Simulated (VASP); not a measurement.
**C: single point with LDA**

The system is C, a slab with vacuum.

```
CELL_PARAMETERS angstrom
2.44473 0.00000 0.00000
-1.22236 2.11719 0.00000
0.00000 0.00000 20.61971
ATOMIC_POSITIONS crystal
C 0.00000 0.00000 0.62200
C 0.33333 0.66667 0.62329
```

```yaml
Program: VASP 6.6.1
Task: single point
Functional: LDA
Potentials_or_basis: VASP PAW LDA potentials, release 64 (C)
Cutoff: 520 eV
k_mesh: 15 × 15 × 1
Occupations: gaussian, width 0.04 eV
Spin: no spin polarisation
```

```yaml
Largest_force: 0.470 eV/Å
Band_gap_on_the_k_mesh: zero (filled and empty bands touch)
```

Forces in eV/Å, atoms in the order of the input:
```
C    0.000  0.000  0.470
C    0.000  0.000 -0.470
```

Levels at points of the mesh, in eV from the Fermi level:
| k point | band 1 | band 2 | band 3 | band 4 | band 5 | band 6 | band 7 | band 8 |
| --- | --- | --- | --- | --- | --- | --- | --- | --- |
| (0.00, 0.00, 0.00) | -19.50 | -7.81 | -3.02 | -3.02 | 3.33 | 4.29 | 4.60 | 5.46 |

It took 50 s on 1 thread of Intel(R) Xeon(R) Processor (Emerald Rapids), with other jobs on the host, peak memory 0.18 GiB.
